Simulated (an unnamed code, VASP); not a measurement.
**Two plane-wave programs on N**

```
CELL_PARAMETERS angstrom
4.38844 0.00000 0.00000
0.00000 4.38844 0.00000
0.00000 0.00000 5.71963
ATOMIC_POSITIONS crystal
N 0.91140 0.91140 0.00000
N 0.58860 0.41140 0.50000
N 0.08860 0.08860 0.00000
N 0.41140 0.58860 0.50000
```

Alike in both runs: functional PBEsol; k mesh 6 × 6 × 4; occupations gaussian, width 0.02 eV; no spin polarisation.

The unnamed code relaxed the structure, and its values are those at the end. VASP's run is a single point on that final structure, the one shown.

```csv
,VASP,unnamed code
version,VASP 6.6.1,unnamed code
potentials or method,"VASP PAW PBE potentials, release 64 (N)","scalar-relativistic, plane waves, PAW"
plane-wave cutoff (eV),520,420
valence electrons in the cell,20,20
```

```csv
,VASP,unnamed code,unnamed code less VASP
gap on the k mesh at the Fermi level (eV),7.29,7.34,+0.045
least direct gap on the mesh (eV),7.40,7.44,+0.045
pressure (GPa),1.8,0.0,-1.79
rms of the force components (eV/Å),1.084,0.002,-1.0818
```

VASP's potentials were made for PBE, not for PBEsol. The functional is the same, so the differences come from potentials, cutoffs and numerics.

Noted on VASP's run: the standard files for N, O and F lose accuracy on very short bonds.
